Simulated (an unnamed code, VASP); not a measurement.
Al9H: VASP beside the unnamed code

The input INCAR:

```
SYSTEM = Al9H
PREC = Accurate
ENCUT = 520
EDIFF = 1E-6
ISMEAR = 0
SIGMA = 0.1
LREAL = Auto
LASPH = .TRUE.
NELM = 60
ALGO = Normal
ISIF = 2
LWAVE = .FALSE.
LCHARG = .TRUE.
LDIPOL = .TRUE.
IDIPOL = 3
DIPOL = 0.5 0.5 0.296
GGA = PE
LELF = .TRUE.
LVHAR = .TRUE.
LVACPOTAV = .TRUE.
NBANDS = 44
```

The input KPOINTS:

```
Automatic mesh
0
G
  5 3 1
  0 0 0
```

Contents of POSCAR:

```
Al9H
1.0
    5.7086446660      0.0000000000      0.0000000000
   -1.4271611665      9.7033329366      0.0000000000
    0.0000000000      0.0000000000     22.7902708839
Al H
18 2
Direct
    0.2662242802      0.0648971207      0.1755134908
    0.7662242802      0.0648971207      0.1755134908
    0.3354843969      0.3419375876      0.2192156219
    0.8354843969      0.3419375876      0.2192156219
    0.1493364202      0.5973456810      0.2279560482
    0.6493364202      0.5973456810      0.2279560482
    0.4631884436      0.8527537744      0.2366964744
    0.9631884436      0.8527537744      0.2366964744
    0.0319869115      0.1277383811      0.2808269846
    0.5319869115      0.1277383811      0.2808269846
    0.0997952748      0.4042696946      0.3301089530
    0.5997952748      0.4042696946      0.3301089530
    0.4144272444      0.6597110304      0.3369829646
    0.9144272444      0.6597110304      0.3369829646
    0.2263180843      0.9111292163      0.3449343063
    0.7263180843      0.9111292163      0.3449343063
    0.2962616061      0.1814597108      0.3857027821
    0.7962616061      0.1814597108      0.3857027821
    0.6062804321      0.3915457330      0.4194891291
    0.6062804321      0.4578200255      0.4194891291
```

Input for the unnamed code:

```yaml
crystal:
  lattice:
    - [5.708644666, 0.0, 0.0]
    - [-1.4271611665, 9.7033329366, 0.0]
    - [0.0, 0.0, 22.7902708839]
  atoms:
    - { symbol: Al, position: [0.2662242802, 0.0648971207, 0.1755134908] }
    - { symbol: Al, position: [0.7662242802, 0.0648971207, 0.1755134908] }
    - { symbol: Al, position: [0.3354843969, 0.3419375876, 0.2192156219] }
    - { symbol: Al, position: [0.8354843969, 0.3419375876, 0.2192156219] }
    - { symbol: Al, position: [0.1493364202, 0.597345681, 0.2279560482] }
    - { symbol: Al, position: [0.6493364202, 0.597345681, 0.2279560482] }
    - { symbol: Al, position: [0.4631884436, 0.8527537744, 0.2366964744] }
    - { symbol: Al, position: [0.9631884436, 0.8527537744, 0.2366964744] }
    - { symbol: Al, position: [0.0319869115, 0.1277383811, 0.2808269846] }
    - { symbol: Al, position: [0.5319869115, 0.1277383811, 0.2808269846] }
    - { symbol: Al, position: [0.0997952748, 0.4042696946, 0.330108953] }
    - { symbol: Al, position: [0.5997952748, 0.4042696946, 0.330108953] }
    - { symbol: Al, position: [0.4144272444, 0.6597110304, 0.3369829646] }
    - { symbol: Al, position: [0.9144272444, 0.6597110304, 0.3369829646] }
    - { symbol: Al, position: [0.2263180843, 0.9111292163, 0.3449343063] }
    - { symbol: Al, position: [0.7263180843, 0.9111292163, 0.3449343063] }
    - { symbol: Al, position: [0.2962616061, 0.1814597108, 0.3857027821] }
    - { symbol: Al, position: [0.7962616061, 0.1814597108, 0.3857027821] }
    - { symbol: H, position: [0.6062804321, 0.391545733, 0.4194891291] }
    - { symbol: H, position: [0.6062804321, 0.4578200255, 0.4194891291] }
basis:
  ecutwfc: 420
kpoints:
  mp_grid: { grid: [5, 3, 1] }
hamiltonian:
  xc: pbe
scf:
  occupations: { method: gaussian, width: 0.1 }
output:
  forces: true
  eigenvalues: true
efield:
  axis: 3
  dipole_correction: true
  ramp_width: 0.04
```

Alike in both runs: task single point; functional PBE; k mesh 5 × 3 × 1; occupations gaussian, width 0.1 eV; no spin polarisation.

```csv
,VASP,unnamed code
version,VASP 6.6.1,unnamed code
potentials or method,"VASP PAW PBE potentials, release 64 (Al, H)","scalar-relativistic, plane waves, PAW"
plane-wave cutoff (eV),520,420
valence electrons in the cell,56,56
```

```tsv
	VASP	unnamed code	unnamed code less VASP
gap on the k mesh at the Fermi level (eV)	none	none	-
rms of the force components (eV/Å)	1.019	1.012	-0.0070
work function, face that differs most (eV)	4.03	4.03	-0.002
```

Atom by atom the forces differ by 0.007 eV/Å (rms over components). A gap of «none» marks a metal or a gap that the smearing closes.

Cost of the runs:

|  | VASP | unnamed code |
| --- | --- | --- |
| wall time | not given | 14 s |
| run on | 1 core | 1 thread |
| processor | Intel Xeon 8259CL | AMD EPYC 9R45 (Zen 5) |
| launch command | `mpirun -np 1 vasp_std > vasp.out` | `dft run input.yaml --threads 1 --pin off --max-ram 3072MiB --backend cpu --events-out ev --progress --plain --runs-dir out` |

Each time is that of a single run on a shared host, so it is rough. A time includes anything else that the run computed. The unnamed code was a development build.
